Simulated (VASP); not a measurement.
KH, 2 atoms in the cell. Symmetry: R-3m, No. 166, trigonal system. The conventional cell has a = 4.758 Å, b = 4.758 Å, c = 5.739 Å, α = 90.00°, β = 90.00°, γ = 120.00°. K (site symmetry -3m) has 8 H at 2.87 to 2.91 Å and 6 K at 3.35 Å within 3.8 Å. H (site symmetry -3m) has 8 K at 2.87 to 2.91 Å and 6 H at 3.35 Å within 3.8 Å.  This cell differs from its parent crystal: strain along [111] -1.5%.

* Program: VASP 6.6.1
* Task: single point
* Functional: PBE
* Potentials or basis: VASP PAW PBE potentials, release 64 (K_sv, H)
* Cutoff: 520 eV
* k mesh: 8 × 8 × 8
* Occupations: fermi-dirac, width 0.02 eV
* Spin: no spin polarisation
* Dipole correction: no
* Further INCAR settings: ALGO = Fast; EDIFF = 1e-06; NBANDS = 12

Potentials or basis: VASP PAW PBE potentials, release 64 (K_sv, H).

The run is started by

```sh
$ cat potpaw_PBE.64/K_sv/POTCAR potpaw_PBE.64/H/POTCAR > POTCAR
$ mpirun -np 1 vasp_std > vasp.out
```

Hardware: 1 thread of AMD EPYC 9R45 96-Core Processor (Zen 5) (shared host).

Q: Estimate the wall time of this run.

A: Run time: 22 s on 1 thread of AMD EPYC 9R45 96-Core Processor (Zen 5), on a shared host, peak memory 0.14 GiB. Counts: scf iterations 16, k points 65.
